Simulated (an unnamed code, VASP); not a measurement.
# Two plane-wave programs on CaCu3C2

```
Ca Cu C
1.0
     2.87936    0.00000    0.00000
     0.00000    2.87936    0.00000
     0.00000    0.00000    9.25057
Ca Cu C
1 3 2
Direct
  0.50000 0.50000 0.50000
  0.00000 0.00000 0.00000
  0.00000 0.00000 0.74469
  0.00000 0.00000 0.25531
  0.50000 0.50000 0.79441
  0.50000 0.50000 0.20559
```

Change from the starting cell: species swapped into the MgSc3Ru2 type (P4/mmm, No. 123).

Alike in both runs: task relaxation of cell and atoms; functional PBE; k mesh 14 × 14 × 4; occupations gaussian, width 0.1 eV; no spin polarisation.

|  | VASP | unnamed code |
| --- | --- | --- |
| version | VASP 6.6.1 | unnamed code |
| potentials or method | VASP PAW PBE potentials, release 64 (Ca_sv, Cu, C) | scalar-relativistic, plane waves, PAW |
| plane-wave cutoff (eV) | 600 | 420 |
| valence electrons in the cell | 51 | 75 |

|  | VASP | unnamed code | unnamed code less VASP |
| --- | --- | --- | --- |
| gap on the k mesh at the Fermi level, each at its own relaxed structure (eV) | none | none | - |
| relaxed volume (Å³/atom) | 12.76 | 12.74 | -0.021 |
| relaxed length of the cell vector where the two differ most in proportion (Å) | 2.873 | 2.870 | -0.0031 |

A gap of «none» marks a metal or a gap that the smearing closes. VASP's potentials hold 51 valence electrons a cell and the unnamed code's 75, so a difference there can come from the potentials and not from the codes.

How long it took:

- unnamed code: 115 s of wall time on 1 thread of an Arm Neoverse V1, started by `dft run input.yaml --threads 1 --pin off --max-ram 2560MiB --backend cpu --events-out ev --progress --plain --runs-dir out`.

Each time is that of a single run on a shared host, so it is rough. The unnamed code's time covers its whole relaxation, of 6 steps. The unnamed code was a development build.
